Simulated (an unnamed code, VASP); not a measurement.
## One calculation of MoS2, two programs

```xyz
6
Lattice="3.0976 0.0000 0.0000 -1.5488 2.6826 0.0000 0.0000 0.0000 12.3607" Properties=species:S:1:pos:R:3 pbc="T T T"
Mo    0.0000    1.7884    3.0902
Mo    1.5488    0.8942    9.2705
S     0.0000    1.7884    7.6846
S     1.5488    0.8942    1.5043
S     0.0000    1.7884   10.8564
S     1.5488    0.8942    4.6761
```

Change from the starting cell: volume scaled by 0.96, ions relaxed.

Alike in both runs: functional PBE; k mesh 16 × 16 × 4; occupations fermi-dirac, width 0.02 eV; collinear spin.

The unnamed code relaxed the structure, and its values are those at the end. VASP's run is a single point on that final structure, the one shown.

|  | VASP | unnamed code |
| --- | --- | --- |
| version | VASP 6.6.1 | unnamed code |
| potentials or method | VASP PAW PBE potentials, release 64 (Mo_sv, S) | plane-wave PAW, scalar-relativistic |
| plane-wave cutoff (eV) | 500 | 420 |
| valence electrons in the cell | 52 | 52 |

The unnamed code gave:

* gap on the k mesh at the Fermi level (eV): 0.93
* pressure (GPa): 7.1
* rms of the force components (eV/Å): 0.001
* net moment per atom (μB): 0.00

Q: Estimate VASP's values.

A: gap on the k mesh at the Fermi level (eV): 0.94; pressure (GPa): 6.9; rms of the force components (eV/Å): 0.006; net moment per atom (μB): 0.00.

The unnamed code's warnings: seeded moment not kept, stress scf threshold loose.

How long it took:

|  | unnamed code | VASP |
| --- | --- | --- |
| wall time | 37 s | not given |
| run on | 1 thread | 1 core |
| processor | AMD EPYC 9R45 (Zen 5) | Intel Xeon 6975P-C (Granite Rapids) |
| launch command | `dft run input.yaml --threads 1 --pin off --max-ram 3072MiB --backend cpu --events-out ev --progress --plain --runs-dir out` | `mpirun -np 1 vasp_std > vasp.out` |

Each time is that of a single run on a shared host, so it is rough. The unnamed code's time covers its whole relaxation, of 4 steps. The unnamed code was a development build. These times show the scale of the cost.
